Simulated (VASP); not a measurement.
# NbPb (P4/mmm) in VASP: relaxation of volume and atoms at fixed shape with PBEsol

Aim: the relaxation of volume and atoms at fixed shape of NbPb with PBEsol.

All numbers are computed with VASP 6.6.1; they aren't measurements. Logs are shortened: lines on timing, memory, paths and dates and some standing lists are left out, and cuts for length are marked.

## Step 1: The cell of the first run

It takes space group P4/mmm (No. 123, tetragonal). Conventional cell: a = 3.231 Å, b = 3.231 Å, c = 4.570 Å, α = 90.00°, β = 90.00°, γ = 90.00°. Nb (site symmetry 4/mmm) has 4 Nb at 3.23 Å and 8 Pb at 3.23 Å within 4.3 Å. Pb (site symmetry 4/mmm) has 8 Nb at 3.23 Å and 4 Pb at 3.23 Å within 4.3 Å.

## Step 2: Relaxation of volume and atoms at fixed shape, PBEsol

The input, INCAR:

```
SYSTEM = NbPb
PREC = Accurate
ENCUT = 500
EDIFF = 1E-7
ISMEAR = 0
SIGMA = 0.05
LREAL = .False.
LASPH = .True.
NELM = 120
ALGO = Normal
ISIF = 8
LWAVE = .False.
LCHARG = .False.
GGA = PS
IBRION = 2
NSW = 80
EDIFFG = -0.02
GGA_COMPAT = .False.
NELMIN = 4
```

The input, KPOINTS:

```
regular mesh
0
Gamma
  5 5 5
  0 0 0
```

The input, POSCAR:

```
NbPb
1.0
    4.5700000000      0.0000000000      0.0000000000
    0.0000000000      4.5700000000      0.0000000000
    0.0000000000      0.0000000000      4.5700000000
Nb Pb
2 2
Direct
    0.0000000000      0.0000000000      0.0000000000
    0.0000000000      0.5000000000      0.5000000000
    0.5000000000      0.0000000000      0.5000000000
    0.5000000000      0.5000000000      0.0000000000
```

Potentials or basis: VASP PAW PBE potentials, release 64 (Nb_sv, Pb_d).

On the command line:

```bash
cat potpaw_PBE.64/Nb_sv/POTCAR potpaw_PBE.64/Pb_d/POTCAR > POTCAR
mpirun -np 1 vasp_std > vasp.out
```

OUTCAR:

```text
SYSTEM = NbPb
   PREC = Accurate
   ENCUT = 500
   EDIFF = 1E-7
   ISMEAR = 0
   LREAL = .False.
   LASPH = .True.
   NELM = 120
   ISIF = 8
   GGA = PS
   IBRION = 2
   NSW = 80
   EDIFFG = -0.02
   NELMIN = 4

 ion  position               nearest neighbor table
   1  0.000  0.000  0.000-   3 3.23   4 3.23   3 3.23   4 3.23   3 3.23   4 3.23   3 3.23   4 3.23

   2  0.000  0.500  0.500-   3 3.23   4 3.23   4 3.23   3 3.23   3 3.23   4 3.23   4 3.23   3 3.23

   3  0.500  0.000  0.500-   1 3.23   2 3.23   4 3.23   1 3.23   4 3.23   2 3.23   4 3.23   4 3.23
                             1 3.23   2 3.23   1 3.23   2 3.23
   4  0.500  0.500  0.000-   1 3.23   2 3.23   3 3.23   2 3.23   3 3.23   1 3.23   3 3.23   3 3.23
                             1 3.23   2 3.23   2 3.23   1 3.23

  LATTYP: Found a simple cubic cell.
 ALAT       =     4.5700000000

  Lattice vectors:

 A1 = (   4.5700000000,   0.0000000000,   0.0000000000)
 A2 = (   0.0000000000,   4.5700000000,   0.0000000000)
 A3 = (   0.0000000000,   0.0000000000,   4.5700000000)

Analysis of symmetry for initial positions (statically):
=====================================================================
 Subroutine PRICEL returns following result:

  LATTYP: Found a simple tetragonal cell.
 ALAT       =     3.2314779900
 C/A-ratio  =     1.4142135624

  Lattice vectors:

 A1 = (   0.0000000000,   2.2850000000,  -2.2850000000)
 A2 = (   0.0000000000,   2.2850000000,   2.2850000000)
 A3 = (   4.5700000000,   0.0000000000,   0.0000000000)

   2 primitive cells build up your supercell.

 Routine SETGRP: Setting up the symmetry group for a
 simple cubic supercell.

 Subroutine GETGRP returns: Found 16 space group operations
 (whereof 16 operations were pure point group operations)
 out of a pool of 48 trial point group operations.

The static configuration has the point symmetry D_4h.

Analysis of symmetry for dynamics (positions and initial velocities):
=====================================================================
 Subroutine PRICEL returns following result:

  LATTYP: Found a simple tetragonal cell.
 ALAT       =     3.2314779900
 C/A-ratio  =     1.4142135624

  Lattice vectors:

 A1 = (   0.0000000000,   2.2850000000,  -2.2850000000)
 A2 = (   0.0000000000,   2.2850000000,   2.2850000000)
 A3 = (   4.5700000000,   0.0000000000,   0.0000000000)

   2 primitive cells build up your supercell.

 Routine SETGRP: Setting up the symmetry group for a
 simple cubic supercell.

 Subroutine GETGRP returns: Found 16 space group operations
 (whereof 16 operations were pure point group operations)
 out of a pool of 48 trial point group operations.

The dynamic configuration has the point symmetry D_4h.

 Subroutine INISYM returns: Found 16 space group operations
 (whereof 16 operations are pure point group operations),
 and found     2 'primitive' translations

[... 74 lines left out ...]
   ions per type =               2   2
   NGX,Y,Z   is equivalent  to a cutoff of  13.10, 13.10, 13.10 a.u.
   NGXF,Y,Z  is equivalent  to a cutoff of  26.19, 26.19, 26.19 a.u.
 SYSTEM =  NbPb
   PREC   = accura    normal or accurate (medium, high low for compatibility)
   ISTART =      0    job   : 0-new  1-cont  2-samecut
   ICHARG =      2    charge: 1-file 2-atom 10-const
   ISPIN  =      1    spin polarized calculation?
   LNONCOLLINEAR =      F non collinear calculations
   LSORBIT =      F    spin-orbit coupling
   LASPH  =      T    aspherical Exc in radial PAW
   ENCUT  =  500.0 eV  36.75 Ry    6.06 a.u.   8.33  8.33  8.33*2*pi/ulx,y,z
   NELM   =    120;   NELMIN=  4; NELMDL= -5     # of ELM steps
   EDIFF  = 0.1E-06   stopping-criterion for ELM
   LREAL  =      F    real-space projection
   EDIFFG = -.2E-01   stopping-criterion for IOM
   NSW    =     80    number of steps for IOM
   IBRION =      2    ionic relax: 0-MD 1-quasi-New 2-CG
   NFREE  =      1    steps in history (QN), initial steepest desc. (CG)
   ISIF   =      8    stress and relaxation
   ISYM   =      2    0-nonsym 1-usesym 2-fastsym
   POTIM  = 0.5000    time-step for ionic-motion
   TEBEG  =    0.0;   TEEND  =   0.0 temperature during run
   PSTRESS=    0.0 pullay stress
   NELECT =      54.0000    total number of electrons
   NUPDOWN=      -1.0000    fix difference up-down
   EMIN   =  10.00;   EMAX   =-10.00  energy-range for DOS
   EFERMI =   0.00;   METHOD = LEGACY
   ISMEAR =     0;   SIGMA  =   0.05  broadening in eV -4-tet -1-fermi 0-gaus
   EFERMI_NEDOS =   21; number of points for ismear=-14 and -15
   IALGO  =     38    algorithm
   IMIX   =      4    mixing-type and parameters
     AMIX     =   0.40;   BMIX     =  1.00
     AMIX_MAG =   1.60;   BMIX_MAG =  1.00
  volume/ion in A,a.u.               =      23.86       161.02
  Fermi-wavevector in a.u.,A,eV,Ry     =   1.354014  2.558716 24.944302  1.833354
  Thomas-Fermi vector in A             =   2.481221
   LORBIT       =      0    0 simple, 1 ext, 2 COOP (PROOUT), +10 PAW based schemes
   GGA     = PS    functional components
   LHFCALC =     F    Hartree Fock is set to
   AEXX    =    0.0000 exact exchange contribution
   IVDW    =     0    specifies the selected vdW correction
   LEPSILON=     F    determine dielectric tensor
   LRPA    =     F    only Hartree local field effects (RPA)
 conjugate gradient relaxation of ions
 non-spin polarized calculation
 Gauss-broadening in eV      SIGMA  =   0.05
  energy-cutoff  :      500.00
  volume of cell :       95.44
 maximum number of plane-waves:      2469
 NGX is ok and might be reduce to    36

--------------------------------------- Ionic step        1  -------------------------------------------

 number of electron      54.0000003 magnetization

 Free energy of the ion-electron system (eV)
  ---------------------------------------------------
  ext. energy  EPLUGINS =         0.00000000
  ---------------------------------------------------
  free energy    TOTEN  =       -27.16367612 eV

  energy without entropy =      -27.15717601  energy(sigma->0) =      -27.16042606

 E-fermi :   9.3666     XC(G=0): -11.3801

 val. band max:        9.3608683175   @ k =   0.4000   0.4000   0.2000
 cond. band min:       9.4043968193   @ k =   0.4000   0.4000   0.2000
 fundamental gap:      0.0435285018
 Fermi energy:         9.3666109609

 k-point     1 :       0.0000    0.0000    0.0000
  band No.  band energies     occupation
      1     -46.1473      2.00000
      2     -46.1000      2.00000
      3     -22.2830      2.00000
      4     -22.2811      2.00000
      5     -22.2811      2.00000
      6     -22.2189      2.00000
[... 732 lines left out ...]
--------------------------------------- Ionic step        4  -------------------------------------------

 number of electron      53.9999993 magnetization

 Free energy of the ion-electron system (eV)
  ---------------------------------------------------
  ext. energy  EPLUGINS =         0.00000000
  ---------------------------------------------------
  free energy    TOTEN  =       -27.64302307 eV

  energy without entropy =      -27.63447208  energy(sigma->0) =      -27.63874757

 E-fermi :  11.1737     XC(G=0): -12.0472

 val. band max:       11.1437272439   @ k =   0.0000   0.4000   0.0000
 cond. band min:      11.1805256152   @ k =   0.4000   0.4000   0.2000
 fundamental gap:      0.0367983713
 Fermi energy:        11.1736810533

 k-point     1 :       0.0000    0.0000    0.0000
  band No.  band energies     occupation
      1     -44.1964      2.00000
      2     -44.1127      2.00000
      3     -20.4265      2.00000
      4     -20.4265      2.00000
      5     -20.3951      2.00000
      6     -20.2880      2.00000
[... 650 lines left out ...]
  FREE ENERGIE OF THE ION-ELECTRON SYSTEM (eV)
  ---------------------------------------------------
  free  energy   TOTEN  =       -27.6430230684 eV

  energy  without entropy=      -27.6344720777  energy(sigma->0) =      -27.63874757

 reached required accuracy - stopping structural energy minimisation
```

CONTCAR:

```text
NbPb
   1.00000000000000
     4.3764704121724245    0.0000000000000000    0.0000000000000000
     0.0000000000000000    4.3764704121724245    0.0000000000000000
     0.0000000000000000    0.0000000000000000    4.3764704121724245
  Nb              Pb
     2     2
Direct
     1.0000000000000000    1.0000000000000000    0.0000000000000000
     1.0000000000000000    0.5000000000000000    0.5000000000000000
     0.5000000000000000    1.0000000000000000    0.5000000000000000
     0.5000000000000000    0.5000000000000000    0.0000000000000000

  0.00000000E+00  0.00000000E+00  0.00000000E+00
  0.00000000E+00  0.00000000E+00  0.00000000E+00
  0.00000000E+00  0.00000000E+00  0.00000000E+00
  0.00000000E+00  0.00000000E+00  0.00000000E+00
```

Wall time 2.9 min (1 thread of Intel Xeon (Emerald Rapids), shared host); peak memory 0.24 GiB.

Results:

```
Free energy                           : -27.6430 eV
Relaxed volume                        : 20.96 Å³/atom
Relaxed cell                          : a = 4.376 Å, b = 4.376 Å, c = 4.376 Å, α = 90.00°, β = 90.00°, γ = 90.00°
Space group after relaxing (to 0.1 Å) : P4/mmm (No. 123)
Energy gained by relaxing             : 119.8 meV/atom
Ionic steps                           : 4
Pressure after relaxing               : -0.1 GPa
Band gap on the k mesh                : zero (bands 27 and 28 overlap by 1.41 eV)
```

Step by step:
| step | energy change (eV) | largest force (eV/Å) | pressure (GPa) | volume (Å³) |
| --- | --- | --- | --- | --- |
| 1 | 0.0000 | 0.0000 | -11.62 | 95.44 |
| 2 | 0.1326 | 0.0000 | 21.64 | 73.49 |
| 3 | -0.4791 | 0.0000 | -0.36 | 84.04 |
| 4 | -0.4793 | 0.0000 | -0.05 | 83.82 |

Final structure:
```
Nb Pb
1.0
     4.37647    0.00000    0.00000
     0.00000    4.37647    0.00000
     0.00000    0.00000    4.37647
Nb Pb
2 2
Direct
  0.00000 0.00000 0.00000
  0.00000 0.50000 0.50000
  0.50000 0.00000 0.50000
  0.50000 0.50000 0.00000
```

Caveat: the PAW data sets were made with another functional, which shifts forces and pressure a little; spin-orbit coupling is left out, which moves the levels of the heavy elements.

The gap in the log of VASP goes by the Fermi energy; the results here count the filled bands.